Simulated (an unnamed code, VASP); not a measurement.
V2O5: VASP beside the unnamed code

```xyz
14
Lattice="3.5374 0.0000 0.0000 0.0000 11.5122 0.0000 0.0000 0.0000 4.3684" Properties=species:S:1:pos:R:3 pbc="T T T"
V     0.0000    9.8016    0.4913
V     0.0000    1.7106    0.4913
V     1.7687    4.0455    3.8771
V     1.7687    7.4666    3.8771
O     0.0000    9.8283    2.0692
O     0.0000    1.6839    2.0692
O     1.7687    4.0722    2.2992
O     1.7687    7.4400    2.2992
O     0.0000    7.8463    4.3410
O     0.0000    3.6658    4.3410
O     1.7687    2.0903    0.0274
O     1.7687    9.4219    0.0274
O     0.0000    0.0000    4.3966
O     1.7687    5.7561   -0.0283
```

Alike in both runs: task single point; functional PBEsol; k mesh 8 × 4 × 6; occupations gaussian, width 0.02 eV; no spin polarisation.

|  | VASP | unnamed code |
| --- | --- | --- |
| version | VASP 6.6.1 | unnamed code |
| potentials or method | VASP PAW PBE potentials, release 64 (V_sv, O) | scalar-relativistic, plane waves, PAW |
| plane-wave cutoff (eV) | 600 | 420 |
| valence electrons in the cell | 112 | 112 |

|  | VASP | unnamed code | unnamed code less VASP |
| --- | --- | --- | --- |
| gap on the k mesh at the Fermi level (eV) | 1.80 | 1.82 | +0.018 |
| least direct gap on the mesh (eV) | 2.06 | 2.08 | +0.018 |
| pressure (GPa) | 1.0 | 0.0 | -1.05 |
| traceless stress, the component that is largest in VASP (GPa) | 1.48 | 0.00 | -1.474 |
| rms of the force components (eV/Å) | 0.220 | 0.001 | -0.2193 |

VASP's potentials were made for PBE, not for PBEsol. Atom by atom the forces differ by 0.220 eV/Å (rms over components).

How long it took:

- unnamed code: 30 s of wall time on 8 threads of an Intel Xeon Platinum 8259CL (Skylake/Cascade Lake), started by `dft run input.yaml --threads 8 --pin off --max-ram 22528MiB --backend cpu --events-out ev --progress --plain --runs-dir out`.

Each run was timed once on a host shared with other jobs, which can slow it. A run may also have computed things that aren't shown. The unnamed code was a development build.
